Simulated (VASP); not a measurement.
# WS2 (P6_3/mmc) in VASP: notebook

The runs below take WS2 through single point, relaxation of cell and atoms, with PBE.

Program: VASP 6.6.1. These are calculated values, not measurements. Logs are shortened: lines on timing, memory, paths and dates and some standing lists are left out, and cuts for length are marked.

## Step 1: The cell of the first run

Symmetry: P6_3/mmc, No. 194, hexagonal system. Conventional cell: a = 3.188 Å, b = 3.188 Å, c = 15.169 Å, α = 90.00°, β = 90.00°, γ = 120.00°. Within 3.2 Å of W (site symmetry -6m2) lie 6 S at 2.42 Å and 6 W at 3.19 Å. Within 3.2 Å of S (site symmetry 3m) lie 3 W at 2.42 Å and 7 S at 3.14 to 3.19 Å.

## Step 2: Single point, PBE

INCAR reads:

```
SYSTEM = WS2
  PREC = Accurate
  ENCUT = 520
  EDIFF = 1E-6
  ISMEAR = 0
  SIGMA = 0.02
  LREAL = .False.
  LASPH = .True.
  NELM = 60
  ALGO = Normal
  ISIF = 2
  LWAVE = .False.
  LCHARG = .True.
  GGA = PE
  LELF = .True.
  LVHAR = .True.
  NBANDS = 35
```

KPOINTS reads:

```
Automatic mesh
0
Gamma
  12 12 2
  0 0 0
```

POSCAR reads:

```
WS2
1.0
    3.1877751512      0.0000000000      0.0000000000
   -1.5938875756      2.7606942625      0.0000000000
    0.0000000000      0.0000000000     15.1687271447
W S
2 4
Direct
    0.3333333333      0.6666666667      0.2500000000
    0.6666666667      0.3333333333      0.7500000000
    0.3333333333      0.6666666667      0.6464411410
    0.6666666667      0.3333333333      0.1464411410
    0.3333333333      0.6666666667      0.8535588590
    0.6666666667      0.3333333333      0.3535588590
```

Potentials or basis: VASP PAW PBE potentials, release 64 (W_sv, S).

Command:

```sh
$ cat potpaw_PBE.64/W_sv/POTCAR potpaw_PBE.64/S/POTCAR > POTCAR
$ mpirun -np 1 vasp_std > vasp.out
```

OUTCAR:

```text
SYSTEM = WS2
   PREC = Accurate
   ENCUT = 520
   EDIFF = 1E-6
   ISMEAR = 0
   LREAL = .False.
   LASPH = .True.
   NELM = 60
   ISIF = 2
   GGA = PE

 ion  position               nearest neighbor table
   1  0.333  0.667  0.250-   4 2.42   6 2.42   4 2.42   6 2.42   4 2.42   6 2.42
   2  0.667  0.333  0.750-   3 2.42   5 2.42   3 2.42   5 2.42   3 2.42   5 2.42
   3  0.333  0.667  0.646-   2 2.42   2 2.42   2 2.42
   4  0.667  0.333  0.146-   1 2.42   1 2.42   1 2.42
   5  0.333  0.667  0.854-   2 2.42   2 2.42   2 2.42
   6  0.667  0.333  0.354-   1 2.42   1 2.42   1 2.42

  LATTYP: Found a hexagonal cell.
 ALAT       =     3.1877751512
 C/A-ratio  =     4.7584056043

  Lattice vectors:

 A1 = (   3.1877751512,   0.0000000000,   0.0000000000)
 A2 = (  -1.5938875756,   2.7606942625,   0.0000000000)
 A3 = (   0.0000000000,   0.0000000000,  15.1687271447)

Analysis of symmetry for initial positions (statically):
=====================================================================
 Subroutine PRICEL returns:
 Original cell was already a primitive cell.

 Routine SETGRP: Setting up the symmetry group for a
 hexagonal supercell.

 Subroutine GETGRP returns: Found 24 space group operations
 (whereof 12 operations were pure point group operations)
 out of a pool of 24 trial point group operations.

The static configuration has the point symmetry D_3d.
 The point group associated with its full space group is D_6h.

Analysis of symmetry for dynamics (positions and initial velocities):
=====================================================================
 Subroutine PRICEL returns:
 Original cell was already a primitive cell.

 Routine SETGRP: Setting up the symmetry group for a
 hexagonal supercell.

 Subroutine GETGRP returns: Found 24 space group operations
 (whereof 12 operations were pure point group operations)
 out of a pool of 24 trial point group operations.

The dynamic configuration has the point symmetry D_3d.
 The point group associated with its full space group is D_6h.

 Subroutine INISYM returns: Found 24 space group operations
 (whereof 12 operations are pure point group operations),
 and found     1 'primitive' translations

----------------------------------------------------------------------------------------

                                     Primitive cell

  volume of cell :     133.4920

  direct lattice vectors                    reciprocal lattice vectors
     3.187775151  0.000000000  0.000000000     0.313698411  0.181113862  0.000000000
    -1.593887576  2.760694262  0.000000000     0.000000000  0.362227724  0.000000000
     0.000000000  0.000000000 15.168727145     0.000000000  0.000000000  0.065925110

  length of vectors
     3.187775151  3.187775151 15.168727145     0.362227724  0.362227724  0.065925110

  position of ions in fractional coordinates (direct lattice)
     0.333333333  0.666666667  0.250000000
     0.666666667  0.333333333  0.750000000
     0.333333333  0.666666667  0.646441141
     0.666666667  0.333333333  0.146441141
     0.333333333  0.666666667  0.853558859
     0.666666667  0.333333333  0.353558859

  ion indices of the primitive-cell ions
   primitive index   ion index
                 1           1
                 2           2
                 3           3
                 4           4
                 5           5
                 6           6

----------------------------------------------------------------------------------------

 KPOINTS: Automatic mesh

Automatic generation of k-mesh.
 Grid dimensions read from file:
 generate k-points for:   12   12    2

 Generating k-lattice:

  Cartesian coordinates                     Fractional coordinates (reciprocal lattice)
     0.026141534  0.015092822  0.000000000     0.083333333  0.000000000  0.000000000
     0.000000000  0.030185644  0.000000000     0.000000000  0.083333333  0.000000000
     0.000000000  0.000000000  0.032962555     0.000000000  0.000000000  0.500000000

  Length of vectors
     0.030185644  0.030185644  0.032962555

  Shift w.r.t. Gamma in fractional coordinates (k-lattice)
     0.000000000  0.000000000  0.000000000

 Subroutine IBZKPT returns following result:
 ===========================================

 Found     38 irreducible k-points:

 Following reciprocal coordinates:
            Coordinates               Weight
  0.000000  0.000000  0.000000      1.000000
  0.083333  0.000000  0.000000      6.000000
  0.166667  0.000000  0.000000      6.000000
  0.250000  0.000000  0.000000      6.000000
  0.333333  0.000000  0.000000      6.000000
  0.416667  0.000000  0.000000      6.000000
[... 16 lines left out ...]
  0.250000  0.000000  0.500000      6.000000
  0.333333  0.000000  0.500000      6.000000
 [... further k-points ...]
   k-points           NKPTS =     38   k-points in BZ     NKDIM =     38   number of bands    NBANDS=     35
   number of dos      NEDOS =    301   number of ions     NIONS =      6
   total plane-waves  NPLWV =  69120
   dimension x,y,z NGX =    24 NGY =   24 NGZ =  120
   dimension x,y,z NGXF=    48 NGYF=   48 NGZF=  240
   ions per type =               2   4
   NGX,Y,Z   is equivalent  to a cutoff of  12.52, 12.52, 13.15 a.u.
   NGXF,Y,Z  is equivalent  to a cutoff of  25.03, 25.03, 26.30 a.u.
 SYSTEM =  WS2
   PREC   = accura    normal or accurate (medium, high low for compatibility)
   ISTART =      0    job   : 0-new  1-cont  2-samecut
   ICHARG =      2    charge: 1-file 2-atom 10-const
   ISPIN  =      1    spin polarized calculation?
   LNONCOLLINEAR =      F non collinear calculations
   LSORBIT =      F    spin-orbit coupling
   LASPH  =      T    aspherical Exc in radial PAW
   ENCUT  =  520.0 eV  38.22 Ry    6.18 a.u.   5.93  5.93 28.20*2*pi/ulx,y,z
   NELM   =     60;   NELMIN=  2; NELMDL= -5     # of ELM steps
   EDIFF  = 0.1E-05   stopping-criterion for ELM
   LREAL  =      F    real-space projection
   EDIFFG = 0.1E-04   stopping-criterion for IOM
   NSW    =      0    number of steps for IOM
   IBRION =     -1    ionic relax: 0-MD 1-quasi-New 2-CG
   NFREE  =      0    steps in history (QN), initial steepest desc. (CG)
   ISIF   =      2    stress and relaxation
   ISYM   =      2    0-nonsym 1-usesym 2-fastsym
   POTIM  = 0.5000    time-step for ionic-motion
   TEBEG  =    0.0;   TEEND  =   0.0 temperature during run
   PSTRESS=    0.0 pullay stress
   NELECT =      52.0000    total number of electrons
   NUPDOWN=      -1.0000    fix difference up-down
   EMIN   =  10.00;   EMAX   =-10.00  energy-range for DOS
   EFERMI =   0.00;   METHOD = LEGACY
   ISMEAR =     0;   SIGMA  =   0.02  broadening in eV -4-tet -1-fermi 0-gaus
   EFERMI_NEDOS =   21; number of points for ismear=-14 and -15
   IALGO  =     38    algorithm
   IMIX   =      4    mixing-type and parameters
     AMIX     =   0.40;   BMIX     =  1.00
     AMIX_MAG =   1.60;   BMIX_MAG =  1.00
  volume/ion in A,a.u.               =      22.25       150.14
  Fermi-wavevector in a.u.,A,eV,Ry     =   1.195614  2.259382 19.449423  1.429492
  Thomas-Fermi vector in A             =   2.331575
   LORBIT       =      0    0 simple, 1 ext, 2 COOP (PROOUT), +10 PAW based schemes
   GGA     = PE    functional components
   LHFCALC =     F    Hartree Fock is set to
   AEXX    =    0.0000 exact exchange contribution
   IVDW    =     0    specifies the selected vdW correction
   LEPSILON=     F    determine dielectric tensor
   LRPA    =     F    only Hartree local field effects (RPA)
 non-spin polarized calculation
 Gauss-broadening in eV      SIGMA  =   0.02
  energy-cutoff  :      520.00
  volume of cell :      133.49
 maximum number of plane-waves:      3622
 NGX is ok and might be reduce to    24
   NGX = 11   NGY = 11   NGZ = 57

 number of electron      51.9999997 magnetization

 Free energy of the ion-electron system (eV)
  ---------------------------------------------------
  ext. energy  EPLUGINS =         0.00000000
  ---------------------------------------------------
  free energy    TOTEN  =       -47.36357630 eV

  energy without entropy =      -47.36357630  energy(sigma->0) =      -47.36357630

 E-fermi :   4.7485     XC(G=0):  -9.3526

 val. band max:        4.4509307612   @ k =   0.0000   0.0000   0.0000
 cond. band min:       6.1203604421   @ k =   0.3333   0.3333   0.5000
 fundamental gap:      1.6694296810
 Fermi energy:         4.7485298371

 k-point     1 :       0.0000    0.0000    0.0000
  band No.  band energies     occupation
      1     -69.7332      2.00000
      2     -69.7332      2.00000
      3     -33.9613      2.00000
      4     -33.9613      2.00000
      5     -33.8175      2.00000
      6     -33.8175      2.00000
[... 27 lines left out ...]
     34       7.3322      0.00000
     35       9.3186      0.00000

 k-point     2 :       0.0833    0.0000    0.0000
  band No.  band energies     occupation
      1     -69.7322      2.00000
      2     -69.7321      2.00000
      3     -33.9573      2.00000
      4     -33.9573      2.00000
      5     -33.8397      2.00000
      6     -33.8397      2.00000
[... 27 lines left out ...]
     34       7.3920      0.00000
     35       9.7865      0.00000

 k-point     3 :       0.1667    0.0000    0.0000
  band No.  band energies     occupation
      1     -69.7292      2.00000
      2     -69.7291      2.00000
      3     -33.9465      2.00000
      4     -33.9465      2.00000
      5     -33.9001      2.00000
      6     -33.9001      2.00000
[... 27 lines left out ...]
     34       7.8810      0.00000
     35      10.5398      0.00000
[... 723 lines left out ...]
 k-point    23 :       0.2500    0.0000    0.5000
  band No.  band energies     occupation
      1     -69.7251      2.00000
      2     -69.7251      2.00000
      3     -33.9816      2.00000
      4     -33.9816      2.00000
      5     -33.9316      2.00000
      6     -33.9316      2.00000
[... 27 lines left out ...]
     34       8.3818      0.00000
     35      11.1155      0.00000

 k-point    24 :       0.3333    0.0000    0.5000
  band No.  band energies     occupation
      1     -69.7211      2.00000
      2     -69.7211      2.00000
      3     -34.0619      2.00000
      4     -34.0619      2.00000
      5     -33.9166      2.00000
      6     -33.9166      2.00000
[... 27 lines left out ...]
     34       8.7478      0.00000
     35      10.9499      0.00000

 [... further k-points ...]

------------------------ aborting loop because EDIFF is reached ----------------------------------------

  FORCE on cell =-STRESS in cart. coord.  units (eV):
  Direction    XX          YY          ZZ          XY          YZ          ZX
  --------------------------------------------------------------------------------------
  -------------------------------------------------------------------------------------
  Total       -0.0240711     -0.0240711     -0.0210552      0.0000000      0.0000000     -0.0000000
  in kB       -0.2889030     -0.2889030     -0.2527050      0.0000000      0.0000000     -0.0000000
  external PRESSURE =      -0.2768370 kB  Pullay stress =       0.0000000 kB

 VOLUME and BASIS-vectors are now :
 -----------------------------------------------------------------------------
  energy-cutoff  :      520.00
  volume of cell :      133.49
      direct lattice vectors                 reciprocal lattice vectors
     3.187775151  0.000000000  0.000000000     0.313698411  0.181113862  0.000000000
    -1.593887576  2.760694262  0.000000000     0.000000000  0.362227724  0.000000000
     0.000000000  0.000000000 15.168727145     0.000000000  0.000000000  0.065925110

 POSITION                                       TOTAL-FORCE (eV/Angst)
 -----------------------------------------------------------------------------------
     -0.00000      1.84046      3.79218        -0.000000     -0.000000      0.000000
      1.59389      0.92023     11.37655         0.000000      0.000000      0.000000
     -0.00000      1.84046      9.80569        -0.000000      0.000000     -0.008059
      1.59389      0.92023      2.22133        -0.000000     -0.000000     -0.008059
     -0.00000      1.84046     12.94740        -0.000000      0.000000      0.008059
      1.59389      0.92023      5.36304        -0.000000      0.000000      0.008059
 -----------------------------------------------------------------------------------
    total drift:                               -0.000000      0.000000     -0.000000

  FREE ENERGIE OF THE ION-ELECTRON SYSTEM (eV)
  ---------------------------------------------------
  free  energy   TOTEN  =       -47.3635763019 eV

  energy  without entropy=      -47.3635763019  energy(sigma->0) =      -47.36357630
```

Wall time 3.2 min (1 thread of Intel Xeon Platinum 8488C (Sapphire Rapids), shared host); peak memory 0.31 GiB.

Results:

| Property | Result |
| --- | --- |
| Free energy | -47.3636 eV |
| Pressure | 0.0 GPa |
| Largest force | 0.008 eV/Å |
| Band gap on the k mesh | 1.67 eV (least direct gap 1.80 eV) |

Forces in eV/Å, atoms in the order of the input:
```
W    0.000  0.000  0.000
W    0.000  0.000  0.000
S    0.000  0.000 -0.008
S    0.000  0.000 -0.008
S    0.000  0.000  0.008
S    0.000  0.000  0.008
```

Levels at points of the mesh, in eV from the valence-band top:
```
           k point  band 23  band 24  band 25  band 26  band 27  band 28  band 29  band 30
(0.00, 0.00, 0.00)    -1.76    -1.76    -0.36     0.00     2.73     2.73     2.73     2.73
(0.50, 0.00, 0.00)    -1.42    -1.42    -1.07    -1.06     2.69     2.69     3.11     3.16
(0.00, 0.00, 0.50)    -1.76    -1.76    -0.16    -0.16     2.73     2.73     2.73     2.73
(0.50, 0.00, 0.50)    -1.42    -1.42    -1.07    -1.07     2.69     2.69     3.14     3.14
```

Caveat: spin-orbit coupling is left out, which moves the levels of the heavy elements; this functional lacks dispersion, which binds the layers, so the pressure and a relaxed spacing across them are unreliable.

(Part 1 of 3 ends here.)
